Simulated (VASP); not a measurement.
Write the native input for VASP 6.6.1 that does the following.

```yaml
Task: single point
Functional: PBEsol
Potentials_or_basis: VASP PAW PBE potentials, release 64 (Ga_d, N)
Cutoff: 520 eV
k_mesh: 10 × 10 × 10
Occupations: gaussian, width 0.05 eV
Spin: no spin polarisation
Dipole_correction: no
Further_INCAR_settings: ALGO = Normal; EDIFF = 1e-07; NBANDS = 16
```

The structure of GaN lies in POSCAR:

```
GaN
1.0
    0.0000000000      2.2535006075      2.2535006075
    2.2535006075      0.0000000000      2.2535006075
    2.2535006075      2.2535006075      0.0000000000
Ga N
1 1
Direct
   -0.0665631061     -0.0665631061      0.0665631061
    0.7500000000      0.7500000000      0.7500000000
```

This cell differs from its parent crystal: atom 1 (Ga) moved by (+0.000, -0.300) A along [1 1 0] and z.

The input as run:

INCAR

```
SYSTEM = GaN
ALGO = Normal
EDIFF = 1E-7
ENCUT = 520
GGA = PS
ISIF = 2
ISMEAR = 0
LASPH = .True.
LCHARG = .False.
LREAL = .False.
LWAVE = .False.
NBANDS = 16
NELM = 80
PREC = Accurate
SIGMA = 0.05
```

KPOINTS

```
k-points
0
Gamma
  10 10 10
  0 0 0
```

Potentials or basis: VASP PAW PBE potentials, release 64 (Ga_d, N).

Run with:

```console
$ cat potpaw_PBE.64/Ga_d/POTCAR potpaw_PBE.64/N/POTCAR > POTCAR
$ mpirun -np 1 vasp_std > vasp.out
```

It gave:

The pressure is 7.0 GPa and the largest force is 3.183 eV/Å. The band gap on the k mesh is 1.42 eV, direct.

Caveat: the cell differs from its parent crystal (atom 1 (Ga) moved by (+0.000, -0.300) A along [1 1 0] and z); the PAW data sets were made with another functional, which shifts forces and pressure a little.

Run time: 22 s on 1 thread of Intel(R) Xeon(R) 6975P-C (Granite Rapids), on a shared host, peak memory 0.18 GiB.
